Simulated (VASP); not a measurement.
# Nb3WC4 (P-43m) in VASP: a series of runs

The runs below take Nb3WC4 through single point, with PBE.

Everything below comes from runs of VASP 6.6.1. Logs are shortened: lines on timing, memory, paths and dates and some standing lists are left out, and cuts for length are marked.

### Step 1. The cell of the first run

Symmetry: P-43m, No. 215, cubic system. The conventional cell has a = 5.345 Å, b = 5.345 Å, c = 5.345 Å, α = 90.00°, β = 90.00°, γ = 90.00°. Within 3.0 Å of Nb (site symmetry -42m) lie 4 C at 2.23 Å and 2 W at 2.67 Å. W (site symmetry -43m) has 4 C at 2.01 Å and 6 Nb at 2.67 Å within 2.7 Å. C (site symmetry 3m) has 1 W at 2.01 Å and 3 Nb at 2.23 Å within 2.7 Å.

The cell was built from a structure type or drawn by symmetry, and may not be a known phase.

### Step 2. Single point, PBE

Contents of INCAR:

```
ALGO = Normal
EDIFF = 1E-6
ENCUT = 600
GGA = PE
GGA_COMPAT = False
ISIF = 2
ISMEAR = 0
LASPH = True
LCHARG = False
LREAL = False
LWAVE = False
NBANDS = 44
NELM = 120
PREC = Accurate
SIGMA = 0.2
```

Contents of KPOINTS:

```
k-points
0
Gamma
  3 3 3
```

Contents of POSCAR:

```
Nb3WC4
1.0
    5.3454666656      0.0000000000      0.0000000000
    0.0000000000      5.3454666656      0.0000000000
    0.0000000000      0.0000000000      5.3454666656
Nb W C
3 1 4
Direct
    0.0000000000      0.0000000000      0.5000000000
    0.0000000000      0.5000000000      0.0000000000
    0.5000000000      0.0000000000      0.0000000000
    0.0000000000      0.0000000000      0.0000000000
    0.2174890222      0.7825109778      0.7825109778
    0.7825109778      0.7825109778      0.2174890222
    0.7825109778      0.2174890222      0.7825109778
    0.2174890222      0.2174890222      0.2174890222
```

Potentials or basis: VASP PAW PBE potentials, release 64 (Nb_sv, W_sv, C).

Command:

```bash
$ cat potpaw_PBE.64/Nb_sv/POTCAR potpaw_PBE.64/W_sv/POTCAR potpaw_PBE.64/C/POTCAR > POTCAR
$ mpirun -np 1 vasp_std > vasp.out
```

OUTCAR:

```text
EDIFF = 1E-6
   ENCUT = 600
   GGA = PE
   ISIF = 2
   ISMEAR = 0
   LASPH = True
   LREAL = False
   NELM = 120
   PREC = Accurate

 ion  position               nearest neighbor table
   1  0.000  0.000  0.500-   5 2.23   6 2.23   7 2.23   8 2.23   4 2.67   4 2.67
   2  0.000  0.500  0.000-   5 2.23   6 2.23   7 2.23   8 2.23   4 2.67   4 2.67
   3  0.500  0.000  0.000-   5 2.23   6 2.23   7 2.23   8 2.23   4 2.67   4 2.67
   4  0.000  0.000  0.000-   5 2.01   6 2.01   7 2.01   8 2.01   2 2.67   3 2.67   1 2.67   1 2.67
                             2 2.67   3 2.67
   5  0.217  0.783  0.783-   4 2.01   2 2.23   3 2.23   1 2.23
   6  0.783  0.783  0.217-   4 2.01   2 2.23   3 2.23   1 2.23
   7  0.783  0.217  0.783-   4 2.01   2 2.23   3 2.23   1 2.23
   8  0.217  0.217  0.217-   4 2.01   2 2.23   3 2.23   1 2.23

  LATTYP: Found a simple cubic cell.
 ALAT       =     5.3454666656

  Lattice vectors:

 A1 = (   5.3454666656,   0.0000000000,   0.0000000000)
 A2 = (   0.0000000000,   5.3454666656,   0.0000000000)
 A3 = (   0.0000000000,   0.0000000000,   5.3454666656)

Analysis of symmetry for initial positions (statically):
=====================================================================
 Subroutine PRICEL returns:
 Original cell was already a primitive cell.

 Routine SETGRP: Setting up the symmetry group for a
 simple cubic supercell.

 Subroutine GETGRP returns: Found 24 space group operations
 (whereof 24 operations were pure point group operations)
 out of a pool of 48 trial point group operations.

The static configuration has the point symmetry T_d .

Analysis of symmetry for dynamics (positions and initial velocities):
=====================================================================
 Subroutine PRICEL returns:
 Original cell was already a primitive cell.

 Routine SETGRP: Setting up the symmetry group for a
 simple cubic supercell.

 Subroutine GETGRP returns: Found 24 space group operations
 (whereof 24 operations were pure point group operations)
 out of a pool of 48 trial point group operations.

The dynamic configuration has the point symmetry T_d .

 Subroutine INISYM returns: Found 24 space group operations
 (whereof 24 operations are pure point group operations),
 and found     1 'primitive' translations

----------------------------------------------------------------------------------------

                                     Primitive cell

  volume of cell :     152.7414

  direct lattice vectors                    reciprocal lattice vectors
     5.345466666  0.000000000  0.000000000     0.187074406  0.000000000  0.000000000
     0.000000000  5.345466666  0.000000000     0.000000000  0.187074406  0.000000000
     0.000000000  0.000000000  5.345466666     0.000000000  0.000000000  0.187074406

  length of vectors
     5.345466666  5.345466666  5.345466666     0.187074406  0.187074406  0.187074406

  position of ions in fractional coordinates (direct lattice)
     0.000000000  0.000000000  0.500000000
     0.000000000  0.500000000  0.000000000
     0.500000000  0.000000000  0.000000000
     0.000000000  0.000000000  0.000000000
     0.217489022  0.782510978  0.782510978
     0.782510978  0.782510978  0.217489022
     0.782510978  0.217489022  0.782510978
     0.217489022  0.217489022  0.217489022

  ion indices of the primitive-cell ions
   primitive index   ion index
                 1           1
                 2           2
                 3           3
                 4           4
                 5           5
                 6           6
                 7           7
                 8           8

----------------------------------------------------------------------------------------

 KPOINTS: k-points

Automatic generation of k-mesh.
 Grid dimensions read from file:
 generate k-points for:    3    3    3

 Generating k-lattice:

  Cartesian coordinates                     Fractional coordinates (reciprocal lattice)
     0.062358135  0.000000000  0.000000000     0.333333333  0.000000000  0.000000000
     0.000000000  0.062358135  0.000000000     0.000000000  0.333333333  0.000000000
     0.000000000  0.000000000  0.062358135     0.000000000  0.000000000  0.333333333

  Length of vectors
     0.062358135  0.062358135  0.062358135

  Shift w.r.t. Gamma in fractional coordinates (k-lattice)
     0.000000000  0.000000000  0.000000000

 Subroutine IBZKPT returns following result:
 ===========================================

 Found      4 irreducible k-points:

 Following reciprocal coordinates:
            Coordinates               Weight
  0.000000  0.000000  0.000000      1.000000
  0.333333  0.000000  0.000000      6.000000
  0.333333  0.333333  0.000000     12.000000
  0.333333  0.333333  0.333333      8.000000
   k-points           NKPTS =      4   k-points in BZ     NKDIM =      4   number of bands    NBANDS=     44
   number of dos      NEDOS =    301   number of ions     NIONS =      8
   total plane-waves  NPLWV = 110592
   dimension x,y,z NGX =    48 NGY =   48 NGZ =   48
   dimension x,y,z NGXF=    96 NGYF=   96 NGZF=   96
   ions per type =               3   1   4
   NGX,Y,Z   is equivalent  to a cutoff of  14.93, 14.93, 14.93 a.u.
   NGXF,Y,Z  is equivalent  to a cutoff of  29.86, 29.86, 29.86 a.u.
 SYSTEM =  unknown system
   PREC   = accura    normal or accurate (medium, high low for compatibility)
   ISTART =      0    job   : 0-new  1-cont  2-samecut
   ICHARG =      2    charge: 1-file 2-atom 10-const
   ISPIN  =      1    spin polarized calculation?
   LNONCOLLINEAR =      F non collinear calculations
   LSORBIT =      F    spin-orbit coupling
   LASPH  =      T    aspherical Exc in radial PAW
   ENCUT  =  600.0 eV  44.10 Ry    6.64 a.u.  10.68 10.68 10.68*2*pi/ulx,y,z
   NELM   =    120;   NELMIN=  2; NELMDL= -5     # of ELM steps
   EDIFF  = 0.1E-05   stopping-criterion for ELM
   LREAL  =      F    real-space projection
   EDIFFG = 0.1E-04   stopping-criterion for IOM
   NSW    =      0    number of steps for IOM
   IBRION =     -1    ionic relax: 0-MD 1-quasi-New 2-CG
   NFREE  =      0    steps in history (QN), initial steepest desc. (CG)
   ISIF   =      2    stress and relaxation
   ISYM   =      2    0-nonsym 1-usesym 2-fastsym
   POTIM  = 0.5000    time-step for ionic-motion
   TEBEG  =    0.0;   TEEND  =   0.0 temperature during run
   PSTRESS=    0.0 pullay stress
   NELECT =      69.0000    total number of electrons
   NUPDOWN=      -1.0000    fix difference up-down
   EMIN   =  10.00;   EMAX   =-10.00  energy-range for DOS
   EFERMI =   0.00;   METHOD = LEGACY
   ISMEAR =     0;   SIGMA  =   0.20  broadening in eV -4-tet -1-fermi 0-gaus
   EFERMI_NEDOS =   21; number of points for ismear=-14 and -15
   IALGO  =     38    algorithm
   IMIX   =      4    mixing-type and parameters
     AMIX     =   0.40;   BMIX     =  1.00
     AMIX_MAG =   1.60;   BMIX_MAG =  1.00
  volume/ion in A,a.u.               =      19.09       128.84
  Fermi-wavevector in a.u.,A,eV,Ry     =   1.256142  2.373765 21.468550  1.577894
  Thomas-Fermi vector in A             =   2.389865
   LORBIT       =      0    0 simple, 1 ext, 2 COOP (PROOUT), +10 PAW based schemes
   GGA     = PE    functional components
   LHFCALC =     F    Hartree Fock is set to
   AEXX    =    0.0000 exact exchange contribution
   IVDW    =     0    specifies the selected vdW correction
   LEPSILON=     F    determine dielectric tensor
   LRPA    =     F    only Hartree local field effects (RPA)
 non-spin polarized calculation
 Gauss-broadening in eV      SIGMA  =   0.20
  energy-cutoff  :      600.00
  volume of cell :      152.74
 maximum number of plane-waves:      5125
 NGX is ok and might be reduce to    48
   NGX = 21   NGY = 21   NGZ = 21

 number of electron      69.0000007 magnetization

 Free energy of the ion-electron system (eV)
  ---------------------------------------------------
  ext. energy  EPLUGINS =         0.00000000
  ---------------------------------------------------
  free energy    TOTEN  =       -72.16855893 eV

  energy without entropy =      -72.04309481  energy(sigma->0) =      -72.10582687

 E-fermi :   4.6051     XC(G=0):  -9.6647

 val. band max:        4.5527714610   @ k =   0.3333   0.3333   0.0000
 cond. band min:       4.6478958081   @ k =   0.3333   0.0000   0.0000
 fundamental gap:      0.0951243471
 Fermi energy:         4.6051006672

 k-point     1 :       0.0000    0.0000    0.0000
  band No.  band energies     occupation
      1     -68.4114      2.00000
      2     -50.7218      2.00000
      3     -50.7134      2.00000
      4     -50.7134      2.00000
      5     -33.0119      2.00000
      6     -33.0119      2.00000
[... 36 lines left out ...]
     43       7.4610      0.00000
     44       7.4689      0.00000

 k-point     2 :       0.3333    0.0000    0.0000
  band No.  band energies     occupation
      1     -68.4114      2.00000
      2     -50.7204      2.00000
      3     -50.7161      2.00000
      4     -50.7134      2.00000
      5     -33.0113      2.00000
      6     -33.0113      2.00000
[... 36 lines left out ...]
     43       8.2362      0.00000
     44       8.3266      0.00000

 k-point     3 :       0.3333    0.3333    0.0000
  band No.  band energies     occupation
      1     -68.4114      2.00000
      2     -50.7194      2.00000
      3     -50.7168      2.00000
      4     -50.7150      2.00000
      5     -33.0107      2.00000
      6     -32.9664      2.00000
[... 36 lines left out ...]
     43       8.1944      0.00000
     44       8.3488      0.00000

 k-point     4 :       0.3333    0.3333    0.3333
  band No.  band energies     occupation
      1     -68.4114      2.00000
      2     -50.7188      2.00000
      3     -50.7168      2.00000
      4     -50.7168      2.00000
      5     -32.9659      2.00000
      6     -32.9658      2.00000
[... 36 lines left out ...]
     43       6.7981      0.00000
     44       8.0239      0.00000

------------------------ aborting loop because EDIFF is reached ----------------------------------------

  FORCE on cell =-STRESS in cart. coord.  units (eV):
  Direction    XX          YY          ZZ          XY          YZ          ZX
  --------------------------------------------------------------------------------------
  -------------------------------------------------------------------------------------
  Total        0.2553143      0.2553143      0.2553143     -0.0000000     -0.0000000      0.0000000
  in kB        2.6781131      2.6781131      2.6781131     -0.0000000     -0.0000000      0.0000000
  external PRESSURE =       2.6781131 kB  Pullay stress =       0.0000000 kB

 VOLUME and BASIS-vectors are now :
 -----------------------------------------------------------------------------
  energy-cutoff  :      600.00
  volume of cell :      152.74
      direct lattice vectors                 reciprocal lattice vectors
     5.345466666  0.000000000  0.000000000     0.187074406  0.000000000  0.000000000
     0.000000000  5.345466666  0.000000000     0.000000000  0.187074406  0.000000000
     0.000000000  0.000000000  5.345466666     0.000000000  0.000000000  0.187074406

 POSITION                                       TOTAL-FORCE (eV/Angst)
 -----------------------------------------------------------------------------------
      0.00000      0.00000      2.67273         0.000000     -0.000000      0.000000
      0.00000      2.67273      0.00000         0.000000     -0.000000     -0.000000
      2.67273      0.00000      0.00000         0.000000     -0.000000     -0.000000
      0.00000      0.00000      0.00000         0.000000     -0.000000      0.000000
      1.16258      4.18289      4.18289         0.020852     -0.020852     -0.020852
      4.18289      4.18289      1.16258        -0.020852     -0.020852      0.020852
      4.18289      1.16258      4.18289        -0.020852      0.020852     -0.020852
      1.16258      1.16258      1.16258         0.020852      0.020852      0.020852
 -----------------------------------------------------------------------------------
    total drift:                                0.000000      0.000000      0.000000

  FREE ENERGIE OF THE ION-ELECTRON SYSTEM (eV)
  ---------------------------------------------------
  free  energy   TOTEN  =       -72.1685589336 eV

  energy  without entropy=      -72.0430948133  energy(sigma->0) =      -72.10582687
```

Run time: 1.7 min. Hardware: 1 thread of AMD EPYC 7R13, shared host; peak memory 0.29 GiB.

Results:

| Quantity | Value |
| --- | --- |
| Free energy | -72.1686 eV |
| Pressure | 0.3 GPa |
| Largest force | 0.036 eV/Å |
| Band gap on the k mesh | zero (an odd number of electrons rules out a gap without spin polarisation) |

Forces on the atoms (eV/Å):
```
Nb   0.000  0.000  0.000
Nb   0.000  0.000  0.000
Nb   0.000  0.000  0.000
W    0.000  0.000  0.000
C    0.021 -0.021 -0.021
C   -0.021 -0.021  0.021
C   -0.021  0.021 -0.021
C    0.021  0.021  0.021
```

Levels at points of the mesh, in eV from the Fermi level:
| k point | band 30 | band 31 | band 32 | band 33 | band 34 | band 35 | band 36 | band 37 | band 38 | band 39 |
| --- | --- | --- | --- | --- | --- | --- | --- | --- | --- | --- |
| (0.00, 0.00, 0.00) | -1.55 | -1.55 | -0.63 | -0.63 | -0.63 | 0.13 | 0.13 | 0.13 | 1.77 | 1.95 |

Caveat: the k points lie up to 0.39 Å⁻¹ apart, too coarse for converged energies and pressures of a metal; spin-orbit coupling is left out, which moves the levels of the heavy elements.

[end of part 1 of 2]
